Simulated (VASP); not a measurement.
# S (I4/mmm) in VASP: a series of runs

Runs on S. Level: PBEsol. Tasks: single point.

Program: VASP 6.6.1. These are calculated values, not measurements. Logs are shortened: lines on timing, memory, paths and dates and some standing lists are left out, and cuts for length are marked.

### Step 1. The cell of the first run

It takes space group I4/mmm (No. 139, tetragonal). The conventional cell has a = 2.750 Å, b = 2.750 Å, c = 4.088 Å, α = 90.00°, β = 90.00°, γ = 90.00°. S (site symmetry 4/mmm) has 12 S at 2.75 to 2.82 Å within 3.6 Å.

### Step 2. Single point, PBEsol (strain -0.025 along x and y, +0.025 along z)

Input file INCAR:

```
SYSTEM = S
PREC     = Accurate       ! precision mode
ENCUT    = 520            ! plane-wave cutoff, eV
EDIFF    = 1E-6           ! SCF threshold, eV
ISMEAR   = 0              ! smearing method
SIGMA    = 0.15           ! smearing width, eV
LREAL    = .False.        ! projectors in reciprocal space
LASPH    = .True.         ! aspherical terms in the spheres
NELM     = 60             ! most SCF steps
ALGO     = Normal         ! electronic algorithm
ISIF     = 2              ! what is computed and relaxed
LWAVE    = .False.        ! write WAVECAR
LCHARG   = .True.         ! write CHGCAR
GGA      = PS             ! functional
LELF     = .True.         ! ELF
LVHAR    = .True.       
NBANDS   = 9              ! bands
```

Input file KPOINTS:

```
Automatic mesh
0
Gamma
  20 20 20
  0 0 0
```

Input file POSCAR:

```
S
1.0
    0.0000000000      1.9444915854      2.0442091026
    1.9444915854      0.0000000000      2.0442091026
    1.9444915854      1.9444915854      0.0000000000
S
1
Direct
    0.0000000000      0.0000000000      0.0000000000
```

Potentials or basis: VASP PAW PBE potentials, release 64 (S).

Launch:

```sh
cat potpaw_PBE.64/S/POTCAR > POTCAR
mpirun -np 1 vasp_std > vasp.out
```

OUTCAR:

```text
SYSTEM = S
   PREC = Accurate
   ENCUT = 520
   EDIFF = 1E-6
   ISMEAR = 0
   LREAL = .False.
   LASPH = .True.
   NELM = 60
   ISIF = 2
   GGA = PS

 ion  position               nearest neighbor table
   1  0.000  0.000  0.000-

  LATTYP: Found a body centered tetragonal cell.
 ALAT       =     2.7499263720
 C/A-ratio  =     1.4867373348

  Lattice vectors:

 A1 = (  -1.9444915854,   0.0000000000,   2.0442091026)
 A2 = (   1.9444915854,   0.0000000000,   2.0442091026)
 A3 = (   0.0000000000,   1.9444915854,  -2.0442091026)

Analysis of symmetry for initial positions (statically):
=====================================================================
 Subroutine PRICEL returns:
 Original cell was already a primitive cell.

 Routine SETGRP: Setting up the symmetry group for a
 body centered tetragonal supercell.

 Subroutine GETGRP returns: Found 16 space group operations
 (whereof 16 operations were pure point group operations)
 out of a pool of 16 trial point group operations.

The static configuration has the point symmetry D_4h.

Analysis of symmetry for dynamics (positions and initial velocities):
=====================================================================
 Subroutine PRICEL returns:
 Original cell was already a primitive cell.

 Routine SETGRP: Setting up the symmetry group for a
 body centered tetragonal supercell.

 Subroutine GETGRP returns: Found 16 space group operations
 (whereof 16 operations were pure point group operations)
 out of a pool of 16 trial point group operations.

The dynamic configuration has the point symmetry D_4h.

 Subroutine INISYM returns: Found 16 space group operations
 (whereof 16 operations are pure point group operations),
 and found     1 'primitive' translations

----------------------------------------------------------------------------------------

                                     Primitive cell

  volume of cell :      15.4585

  direct lattice vectors                    reciprocal lattice vectors
     0.000000000  1.944491585  2.044209103    -0.257136623  0.257136623  0.244593373
     1.944491585  0.000000000  2.044209103     0.257136623 -0.257136623  0.244593373
     1.944491585  1.944491585  0.000000000     0.257136623  0.257136623 -0.244593373

  length of vectors
     2.821318554  2.821318554  2.749926372     0.438251531  0.438251531  0.438251531
[... 80 lines left out ...]
   LREAL  =      F    real-space projection
   EDIFFG = 0.1E-04   stopping-criterion for IOM
   NSW    =      0    number of steps for IOM
   IBRION =     -1    ionic relax: 0-MD 1-quasi-New 2-CG
   NFREE  =      0    steps in history (QN), initial steepest desc. (CG)
   ISIF   =      2    stress and relaxation
   ISYM   =      2    0-nonsym 1-usesym 2-fastsym
   POTIM  = 0.5000    time-step for ionic-motion
   TEBEG  =    0.0;   TEEND  =   0.0 temperature during run
   PSTRESS=    0.0 pullay stress
   NELECT =       6.0000    total number of electrons
   NUPDOWN=      -1.0000    fix difference up-down
   EMIN   =  10.00;   EMAX   =-10.00  energy-range for DOS
   EFERMI =   0.00;   METHOD = LEGACY
   ISMEAR =     0;   SIGMA  =   0.15  broadening in eV -4-tet -1-fermi 0-gaus
   EFERMI_NEDOS =   21; number of points for ismear=-14 and -15
   IALGO  =     38    algorithm
   IMIX   =      4    mixing-type and parameters
     AMIX     =   0.40;   BMIX     =  1.00
     AMIX_MAG =   1.60;   BMIX_MAG =  1.00
  volume/ion in A,a.u.               =      15.46       104.32
  Fermi-wavevector in a.u.,A,eV,Ry     =   1.194179  2.256671 19.402772  1.426063
  Thomas-Fermi vector in A             =   2.330175
   LORBIT       =      0    0 simple, 1 ext, 2 COOP (PROOUT), +10 PAW based schemes
   GGA     = PS    functional components
   LHFCALC =     F    Hartree Fock is set to
   AEXX    =    0.0000 exact exchange contribution
   IVDW    =     0    specifies the selected vdW correction
   LEPSILON=     F    determine dielectric tensor
   LRPA    =     F    only Hartree local field effects (RPA)
 non-spin polarized calculation
 Gauss-broadening in eV      SIGMA  =   0.15
  energy-cutoff  :      520.00
  volume of cell :       15.46
 maximum number of plane-waves:       429
 NGX is ok and might be reduce to    24

 number of electron       5.9999999 magnetization

 Free energy of the ion-electron system (eV)
  ---------------------------------------------------
  ext. energy  EPLUGINS =         0.00000000
  ---------------------------------------------------
  free energy    TOTEN  =        -3.34274513 eV

  energy without entropy =       -3.33431592  energy(sigma->0) =       -3.33853053

 E-fermi :   7.7734     XC(G=0): -11.4221

 val. band max:        7.7698184983   @ k =   0.4000   0.3500   0.0000
 cond. band min:       7.7741174494   @ k =   0.4500  -0.0000   0.2500
 fundamental gap:      0.0042989511
 Fermi energy:         7.7733570935

 k-point     1 :       0.0000    0.0000    0.0000
  band No.  band energies     occupation
      1      -9.2234      2.00000
      2      11.0518      0.00000
      3      11.1264      0.00000
      4      11.1264      0.00000
      5      19.4376      0.00000
      6      20.1335      0.00000
      7      20.1335      0.00000
      8      22.3453      0.00000
      9      24.4431      0.00000
[... 265 lines left out ...]
 k-point    24 :      -0.3500    0.0500    0.0000
  band No.  band energies     occupation
      1      -6.1267      2.00000
      2       2.0911      2.00000
      3       9.0804      0.00000
      4      10.3668      0.00000
      5      17.5886      0.00000
      6      19.3138      0.00000
      7      20.0510      0.00000
      8      25.4671      0.00000
      9      26.5564      0.00000

 [... further k-points ...]

------------------------ aborting loop because EDIFF is reached ----------------------------------------

  FORCE on cell =-STRESS in cart. coord.  units (eV):
  Direction    XX          YY          ZZ          XY          YZ          ZX
  --------------------------------------------------------------------------------------
  -------------------------------------------------------------------------------------
  Total       -0.4329427     -0.4329427     -0.0337979      0.0000000      0.0000000     -0.0000000
  in kB      -44.8718097    -44.8718097     -3.5029443      0.0000000      0.0000000     -0.0000000
  external PRESSURE =     -31.0821879 kB  Pullay stress =       0.0000000 kB

 VOLUME and BASIS-vectors are now :
 -----------------------------------------------------------------------------
  energy-cutoff  :      520.00
  volume of cell :       15.46
      direct lattice vectors                 reciprocal lattice vectors
     0.000000000  1.944491585  2.044209103    -0.257136623  0.257136623  0.244593373
     1.944491585  0.000000000  2.044209103     0.257136623 -0.257136623  0.244593373
     1.944491585  1.944491585  0.000000000     0.257136623  0.257136623 -0.244593373

 POSITION                                       TOTAL-FORCE (eV/Angst)
 -----------------------------------------------------------------------------------
      0.00000      0.00000      0.00000         0.000000      0.000000      0.000000
 -----------------------------------------------------------------------------------
    total drift:                                0.000000     -0.000000     -0.000000

  FREE ENERGIE OF THE ION-ELECTRON SYSTEM (eV)
  ---------------------------------------------------
  free  energy   TOTEN  =        -3.3427451333 eV

  energy  without entropy=       -3.3343159193  energy(sigma->0) =       -3.33853053
```

stdout:

```text
POSCAR found type information on POSCAR S
 POSCAR found :  1 types and       1 ions
 scaLAPACK will be used
 -----------------------------------------------------------------------------
|                                                                             |
|                                                                             |
|     You enforced a specific xc type in the INCAR file but a different       |
|     I HOPE YOU KNOW WHAT YOU ARE DOING!                                     |
|                                                                             |
 -----------------------------------------------------------------------------

 LDA part: xc-table for (Slater+PW92), standard interpolation
 POSCAR, INCAR and KPOINTS ok, starting setup
 FFT: planning ... GRIDC
 FFT: planning ... GRID_SOFT
 FFT: planning ... GRID
 WAVECAR not read
 entering main loop
```

Run time: 38 s. Hardware: 1 thread of Intel Xeon Platinum 8259CL at 2.50GHz (Skylake/Cascade Lake), shared host; peak memory 0.19 GiB.

What came out:

```yaml
Free_energy: -3.3427 eV
Pressure: -3.1 GPa
Band_gap_on_the_k_mesh: zero (bands 3 and 4 overlap by 6.15 eV)
```

Caveat: the cell differs from its parent crystal (strain -0.025 along x and y, +0.025 along z); the cell stands under tension; the PAW data sets were made with another functional, which shifts forces and pressure a little.

[end of part 1 of 2]
